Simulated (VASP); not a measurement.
Wanted: the native input for a VASP 6.6.1 run.

```
Task                   : single point
Functional             : PBE
Dispersion             : D3(BJ)
Potentials or basis    : VASP PAW PBE potentials, release 64 (Se, Zr_sv)
Cutoff                 : 400 eV
k mesh                 : 9 × 9 × 1
Occupations            : gaussian, width 0.05 eV
Spin                   : no spin polarisation
Dipole correction      : yes
Further INCAR settings : ALGO = Normal; EDIFF = 1e-06; NBANDS = 33; NELMDL = -8
```

The structure of ZrSe2 lies in POSCAR:

```
ZrSe2
1.0
    3.7546299766      0.0000000000      0.0000000000
   -1.8773149883      3.2516049415      0.0000000000
    0.0000000000      0.0000000000     23.8752162752
Se Zr
4 2
Direct
    0.6666666667      0.3333333333      0.1884799680
    0.3333333333      0.6666666667      0.3219911413
    0.8333333333      1.0000000000      0.4710997382
    0.5000000000      1.3333333333      0.6046109115
    0.0000000000      0.0000000000      0.2552355547
    0.1666666667      0.6666666667      0.5378553249
```

This cell differs from its parent crystal: layers slid over each other.

These files were run (other wordings do the same):

INCAR

```
PREC = Accurate ; ENCUT = 400
EDIFF = 1E-6 ; ISMEAR = 0
SIGMA = 0.05 ; LREAL = False
LASPH = True ; NELM = 120
ALGO = Normal ; ISIF = 2
LWAVE = False ; LCHARG = False
LDIPOL = True ; IDIPOL = 3
DIPOL = 0.5 0.5 0.397 ; GGA = PE
IVDW = 12 ; NBANDS = 33
GGA_COMPAT = False ; NELMDL = -8
```

KPOINTS

```
Automatic mesh
0
Gamma
  9 9 1
```

Potentials or basis: VASP PAW PBE potentials, release 64 (Se, Zr_sv).

The run is started by

```console
$ cat potpaw_PBE.64/Se/POTCAR potpaw_PBE.64/Zr_sv/POTCAR > POTCAR
$ mpirun -np 1 vasp_std > vasp.out
```

Results of the run:

| Item | Value |
| --- | --- |
| Largest force | 0.085 eV/Å |
| Band gap on the k mesh | 0.30 eV (least direct gap 1.07 eV) |
| Dispersion energy per atom | -0.313 eV |

Caveat: the cell differs from its parent crystal (layers slid over each other); semilocal functionals underestimate gaps, and a narrow one can read as zero.

Wall time 12 min on 1 thread of Oxide Virtual Turin-like Processor, with other jobs on the host, peak memory 0.41 GiB.
